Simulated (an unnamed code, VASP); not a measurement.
## BaO in VASP and in the unnamed code

INCAR

```
PREC = Accurate ; ENCUT = 600
EDIFF = 1E-6 ; ISMEAR = -1
SIGMA = 0.02 ; LREAL = False
LASPH = True ; NELM = 120
ALGO = Normal ; ISIF = 2
LWAVE = False ; LCHARG = True
LELF = True ; LVHAR = True
NBANDS = 15 ; GGA_COMPAT = False
```

File KPOINTS:

```
regular mesh
0
Gamma
  8 8 8
```

Contents of POSCAR:

```
BaO
1.0
    0.0000000000      2.7408026069      2.7408026069
    2.7408026069      0.0000000000      2.7408026069
    2.7408026069      2.7408026069      0.0000000000
Ba O
1 1
Direct
    0.0000000000      0.0000000000      0.0000000000
    0.5000000000      0.5000000000      0.5000000000
```

Input for the unnamed code:

```yaml
crystal:
  lattice:
    - [0.0, 2.7408026069, 2.7408026069]
    - [2.7408026069, 0.0, 2.7408026069]
    - [2.7408026069, 2.7408026069, 0.0]
  atoms:
    - { symbol: Ba, position: [0.0, 0.0, 0.0] }
    - { symbol: O, position: [0.5, 0.5, 0.5] }
kpoints:
  mp_grid: { grid: [8, 8, 8] }
  band_path:
    path:
      - [0.0, 0.0, 0.0]
      - [0.5, 0.0, 0.5]
      - [0.625, 0.25, 0.625]
      - [0.375, 0.375, 0.75]
      - [0.0, 0.0, 0.0]
      - [0.5, 0.5, 0.5]
      - [0.5, 0.25, 0.75]
      - [0.5, 0.0, 0.5]
    npoints: 5
scf:
  occupations: { method: fermi_dirac, width: 0.02 }
hamiltonian:
  xc: lda
  pseudopotentials: { kind: all_electron, lapw: { basis_error: 0.0005 } }
output:
  forces: true
  stress: true
  eigenvalues: true
```

Change from the starting cell: volume scaled by 0.99.

Alike in both runs: task single point; functional LDA; k mesh 8 × 8 × 8; occupations fermi-dirac, width 0.02 eV; no spin polarisation.

```csv
,VASP,unnamed code
version,VASP 6.6.1,unnamed code
potentials or method,"VASP PAW LDA potentials, release 64 (Ba_sv, O), cutoff 600 eV","all-electron LAPW, scalar-relativistic"
```

The unnamed code gave:

- gap on the k mesh at the Fermi level (eV): 1.79
- pressure (GPa): -2.1

Question: What did VASP give for the same quantities?

Answer: gap on the k mesh at the Fermi level (eV): 1.71; pressure (GPa): -0.2.

LDA's correlation is that of Perdew and Zunger in VASP and of Perdew and Wang (1992) in the unnamed code. The unnamed code ran all-electron here, and VASP with PAW potentials.

Spin-orbit coupling is off throughout.

Cost of the runs:

|  | VASP | unnamed code |
| --- | --- | --- |
| wall time | not given | 6.8 s |
| run on | 1 core | 1 thread |
| processor | Intel Xeon 8259CL | Intel Xeon Platinum 8488C (Sapphire Rapids) |
| launch command | `mpirun -np 1 vasp_std > vasp.out` | `dft run input.yaml --threads 1 --pin off --max-ram 3072MiB --backend cpu --events-out ev --progress --plain --runs-dir out` |

Each time is that of a single run on a shared host, so it is rough. A run may also have computed things that aren't shown. The unnamed code was a development build.
